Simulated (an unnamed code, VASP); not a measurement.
# MgO2 in VASP and in the unnamed code

Contents of INCAR:

```
SYSTEM = MgO2
ALGO = Normal ; EDIFF = 1E-6
ENCUT = 600 ; GGA = PS
GGA_COMPAT = .FALSE. ; ISIF = 2
ISMEAR = 0 ; LASPH = .TRUE.
LCHARG = .TRUE. ; LELF = .TRUE.
LREAL = .FALSE. ; LVHAR = .TRUE.
LWAVE = .FALSE. ; NBANDS = 23
NELM = 120 ; PREC = Accurate
SIGMA = 0.05
```

File KPOINTS:

```
k-points
0
G
  8 8 6
  0 0 0
```

The input POSCAR:

```
MgO2
1.0
   -1.5839843869      2.7435414365      0.0000000000
    1.5839843869      0.9145138122      3.4568788297
    3.1679687738      1.8290276243     -3.4568788297
Mg O
2 4
Direct
   -0.0232325522     -0.0121676021      0.0033622057
    0.5232325522      0.5121676021      0.4966377943
    0.0221898050      0.8670578246      0.5725244570
    0.4778101950      0.3496783258      0.0691074678
    0.0221898050      0.1503216742      0.4308925322
    0.4778101950      0.6329421754      0.9274755430
```

Input for the unnamed code:

```yaml
crystal:
  lattice:
    - [-1.5839843869, 2.7435414365, 0.0]
    - [1.5839843869, 0.9145138122, 3.4568788297]
    - [3.1679687738, 1.8290276243, -3.4568788297]
  atoms:
    - { symbol: Mg, position: [-0.0232325522, -0.0121676021, 0.0033622057] }
    - { symbol: Mg, position: [0.5232325522, 0.5121676021, 0.4966377943] }
    - { symbol: O, position: [0.022189805, 0.8670578246, 0.572524457] }
    - { symbol: O, position: [0.477810195, 0.3496783258, 0.0691074678] }
    - { symbol: O, position: [0.022189805, 0.1503216742, 0.4308925322] }
    - { symbol: O, position: [0.477810195, 0.6329421754, 0.927475543] }
basis:
  ecutwfc: 520.0
kpoints:
  mp_grid: { grid: [8, 8, 6] }
hamiltonian:
  xc: pbesol
  pseudopotentials: { kind: paw, paw: { folder: soft_1 } }
scf:
  occupations: { method: gaussian, width: 0.05 }
output:
  forces: true
  stress: true
  eigenvalues: true
```

Change from the starting cell: mode 4 frozen in at -0.074 Å and mode 5 at -0.055 Å (largest displacements).

Alike in both runs: task single point; functional PBEsol; k mesh 8 × 8 × 6; occupations gaussian, width 0.05 eV; no spin polarisation.

|  | VASP | unnamed code |
| --- | --- | --- |
| version | VASP 6.6.1 | unnamed code |
| potentials or method | VASP PAW PBE potentials, release 64 (Mg, O) | scalar-relativistic, plane waves, PAW |
| plane-wave cutoff (eV) | 600 | 520 |
| valence electrons in the cell | 28 | 44 |

```tsv
	VASP	unnamed code	unnamed code less VASP
gap on the k mesh at the Fermi level (eV)	2.44	2.47	+0.029
least direct gap on the mesh (eV)	2.44	2.47	+0.029
pressure (GPa)	-0.3	-0.1	+0.29
traceless stress, the component that is largest in VASP (GPa)	1.55	0.28	-1.266
rms of the force components (eV/Å)	0.176	0.132	-0.0443
```

VASP's potentials were made for PBE, not for PBEsol, and the unnamed code warns of the same on its side. Atom by atom the forces differ by 0.106 eV/Å (rms over components). VASP's potentials hold 28 valence electrons a cell and the unnamed code's 44, so a difference there can come from the potentials and not from the codes.

Time and hardware:

|  | VASP | unnamed code |
| --- | --- | --- |
| wall time | not given | 21 s |
| run on | 1 core | 2 threads |
| processor | virtual AMD Turin | Arm Neoverse N1 |
| launch command | `mpirun -np 1 vasp_std > vasp.out` | `dft run input.yaml --threads 2 --pin off --max-ram 4096MiB --backend cpu --events-out ev --progress --plain --runs-dir out` |

Each run was timed once on a host shared with other jobs, which can slow it. A run may also have computed things that aren't shown. The unnamed code was a development build. These times show the scale of the cost.
